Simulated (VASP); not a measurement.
# CdTe3 (P1) in VASP: notebook, part 2 of 2

VASP 6.6.1. The steps go on from the part before.

### 5 Molecular dynamics, PBE

Input file INCAR:

```
SYSTEM = CdTe3
ALGO     = Normal         ! electronic algorithm
ANDERSEN_PROB= 0.0          
EDIFF    = 1E-5           ! SCF threshold, eV
ENCUT    = 520            ! plane-wave cutoff, eV
GGA      = PE             ! functional
IBRION   = 0              ! ionic algorithm
ISIF     = 2              ! what is computed and relaxed
ISMEAR   = -1             ! smearing method
ISYM     = 0            
LASPH    = .TRUE.         ! aspherical terms in the spheres
LCHARG   = .FALSE.        ! write CHGCAR
LREAL    = .FALSE.        ! projectors in reciprocal space
LWAVE    = .FALSE.        ! write WAVECAR
MDALGO   = 1            
NELM     = 100            ! most SCF steps
NELMIN   = 4            
NSW      = 40             ! ionic steps
POTIM    = 1.0            ! step
PREC     = Accurate       ! precision mode
RANDOM_SEED= 403644 0 0   
SIGMA    = 0.1            ! smearing width, eV
TEBEG    = 600.0        
TEEND    = 600.0
```

Input file KPOINTS:

```
k-points
0
G
  3 3 3
  0 0 0
```

Input file POSCAR:

```
CdTe3
1.0
    6.1936972300     -0.0429572000     -0.0123276500
   -0.0429572000      6.0873698800     -0.0781222900
   -0.0123276500     -0.0781222900      6.1295253200
Cd Te
1 3
Direct
    0.9403000000      0.0057360000      0.9682970000
    0.4635290000      0.9906900000      0.5147890000
    0.0070290000      0.5278210000      0.5335050000
    0.5216330000      0.5091430000      0.9694100000
```

Potentials or basis: VASP PAW PBE potentials, release 64 (Cd, Te).

Started as:

```bash
> cat potpaw_PBE.64/Cd/POTCAR potpaw_PBE.64/Te/POTCAR > POTCAR
> mpirun -np 1 vasp_std > vasp.out
```

OUTCAR:

```text
SYSTEM = CdTe3
   EDIFF = 1E-5
   ENCUT = 520
   GGA = PE
   IBRION = 0
   ISIF = 2
   ISMEAR = -1
   ISYM = 0
   LASPH = .TRUE.
   LREAL = .FALSE.
   NELM = 100
   NELMIN = 4
   NSW = 40
   POTIM = 1.0
   PREC = Accurate
   TEBEG = 600.0

 ion  position               nearest neighbor table
   1  0.940  0.006  0.968-
   2  0.464  0.991  0.515-
   3  0.007  0.528  0.534-
   4  0.522  0.509  0.969-

IMPORTANT INFORMATION: All symmetrisations will be switched off!
NOSYMM: (Re-)initialisation of all symmetry stuff for point group C_1.

----------------------------------------------------------------------------------------

                                     Primitive cell

  volume of cell :     231.0534

  direct lattice vectors                    reciprocal lattice vectors
     6.193697230 -0.042957200 -0.012327650     0.161463061  0.001143763  0.000339311
    -0.042957200  6.087369880 -0.078122290     0.001143763  0.164309535  0.002096465
    -0.012327650 -0.078122290  6.129525320     0.000339311  0.002096465  0.163172173

  length of vectors
     6.193858464  6.088022706  6.130035539     0.161467469  0.164326889  0.163185993

  position of ions in fractional coordinates (direct lattice)
[... 128 lines left out ...]
  -------------------------------------------------------------------------------------
  Total       -7.0196140     -7.4637195     -6.5876705     -0.3171471     -0.2827389      0.1387948
  in kB      -48.6756213    -51.7551510    -45.6804255     -2.1991714     -1.9605766      0.9624354
  external PRESSURE =     -48.7037326 kB  Pullay stress =       0.0000000 kB
[... 121 lines left out ...]
  ENERGY OF THE ELECTRON-ION-THERMOSTAT SYSTEM (eV)
  ---------------------------------------------------
% ion-electron   TOTEN  =        -5.343296  see above
  kinetic energy EKIN   =         0.231280
  kin. lattice  EKIN_LAT=         0.000000  (temperature  596.42 K)
  nose potential ES     =         0.000000
  nose kinetic   EPS    =         0.000000
  ---------------------------------------------------
  total energy   ETOTAL =        -5.112017 eV

[... ionic steps 4 to 37 ...]

--------------------------------------- Ionic step       38  -------------------------------------------

 number of electron      30.0000003 magnetization

------------------------ aborting loop because EDIFF is reached ----------------------------------------
[... 91 lines left out ...]
--------------------------------------- Ionic step       40  -------------------------------------------

 number of electron      30.0000005 magnetization

 Free energy of the ion-electron system (eV)
  ---------------------------------------------------
  ext. energy  EPLUGINS =         0.00000000
  ---------------------------------------------------
  free energy    TOTEN  =        -5.45005142 eV

  energy without entropy =       -5.17106483  energy(sigma->0) =       -5.31055813

 E-fermi :  -0.0221     XC(G=0):  -6.9558

 val. band max:       -0.0764994684   @ k =  -0.3333   0.0000   0.3333
 cond. band min:      -0.0201320628   @ k =  -0.0000  -0.3333   0.3333
 fundamental gap:      0.0563674056
 Fermi energy:        -0.0221355879

 k-point     1 :       0.0000    0.0000    0.0000
  band No.  band energies     occupation
      1     -10.2734      2.00000
      2      -9.6272      2.00000
      3      -9.5748      2.00000
      4      -7.7189      2.00000
      5      -7.7175      2.00000
      6      -7.7121      2.00000
[... 334 lines left out ...]
  ENERGY OF THE ELECTRON-ION-THERMOSTAT SYSTEM (eV)
  ---------------------------------------------------
% ion-electron   TOTEN  =        -5.450051  see above
  kinetic energy EKIN   =         0.337994
  kin. lattice  EKIN_LAT=         0.000000  (temperature  871.61 K)
  nose potential ES     =         0.000000
  nose kinetic   EPS    =         0.000000
  ---------------------------------------------------
  total energy   ETOTAL =        -5.112058 eV
```

Run time: 11 min. Hardware: 1 thread of Intel Xeon Platinum 8259CL at 2.50GHz (Skylake/Cascade Lake), shared host; peak memory 0.42 GiB.

The path:
| step | potential energy change (eV) | largest force (eV/Å) | pressure (GPa) | volume (Å³) | temperature (K) |
| --- | --- | --- | --- | --- | --- |
| 1 | 0.0000 | 0.6169 | -4.87 | 231.05 | 599 |
| 2 | 0.0006 | 0.6122 | -4.87 | 231.05 | 598 |
| 3 | 0.0010 | 0.6086 | -4.87 | 231.05 | 596 |
| 4 | 0.0013 | 0.6050 | -4.87 | 231.05 | 596 |
| 5 | 0.0014 | 0.6017 | -4.88 | 231.05 | 595 |
| 6 | 0.0013 | 0.6004 | -4.88 | 231.05 | 596 |
| 7 | 0.0011 | 0.5992 | -4.88 | 231.05 | 596 |
| 8 | 0.0007 | 0.5984 | -4.88 | 231.05 | 597 |
| 9 | 0.0001 | 0.5978 | -4.88 | 231.05 | 599 |
| 10 | -0.0006 | 0.5976 | -4.88 | 231.05 | 601 |
| 11 | -0.0015 | 0.5976 | -4.88 | 231.05 | 603 |
| 12 | -0.0026 | 0.5980 | -4.89 | 231.05 | 606 |
| 13 | -0.0038 | 0.5986 | -4.89 | 231.05 | 609 |
| 14 | -0.0052 | 0.5995 | -4.89 | 231.05 | 612 |
| 15 | -0.0067 | 0.6007 | -4.89 | 231.05 | 616 |
| 16 | -0.0085 | 0.6022 | -4.89 | 231.05 | 621 |
| 17 | -0.0104 | 0.6040 | -4.89 | 231.05 | 626 |
| 18 | -0.0124 | 0.6061 | -4.89 | 231.05 | 631 |
| 19 | -0.0147 | 0.6085 | -4.89 | 231.05 | 637 |
| 20 | -0.0171 | 0.6112 | -4.89 | 231.05 | 643 |
| 21 | -0.0197 | 0.6142 | -4.90 | 231.05 | 650 |
| 22 | -0.0224 | 0.6216 | -4.90 | 231.05 | 657 |
| 23 | -0.0254 | 0.6301 | -4.90 | 231.05 | 664 |
| 24 | -0.0285 | 0.6389 | -4.90 | 231.05 | 672 |
| 25 | -0.0318 | 0.6479 | -4.90 | 231.05 | 681 |
| 26 | -0.0353 | 0.6572 | -4.90 | 231.05 | 690 |
| 27 | -0.0390 | 0.6667 | -4.90 | 231.05 | 699 |
| 28 | -0.0428 | 0.6765 | -4.90 | 231.05 | 709 |
| 29 | -0.0469 | 0.6865 | -4.90 | 231.05 | 720 |
| 30 | -0.0512 | 0.6967 | -4.90 | 231.05 | 731 |
| 31 | -0.0557 | 0.7072 | -4.91 | 231.05 | 743 |
| 32 | -0.0603 | 0.7180 | -4.91 | 231.05 | 755 |
| 33 | -0.0652 | 0.7290 | -4.91 | 231.05 | 767 |
| 34 | -0.0703 | 0.7403 | -4.91 | 231.05 | 780 |
| 35 | -0.0757 | 0.7518 | -4.91 | 231.05 | 794 |
| 36 | -0.0812 | 0.7636 | -4.91 | 231.05 | 808 |
| 37 | -0.0870 | 0.7757 | -4.91 | 231.05 | 823 |
| 38 | -0.0930 | 0.7881 | -4.91 | 231.05 | 839 |
| 39 | -0.0992 | 0.8007 | -4.91 | 231.05 | 855 |
| 40 | -0.1057 | 0.8137 | -4.91 | 231.05 | 872 |

Caveat: spin-orbit coupling is left out, which moves the levels of the heavy elements.
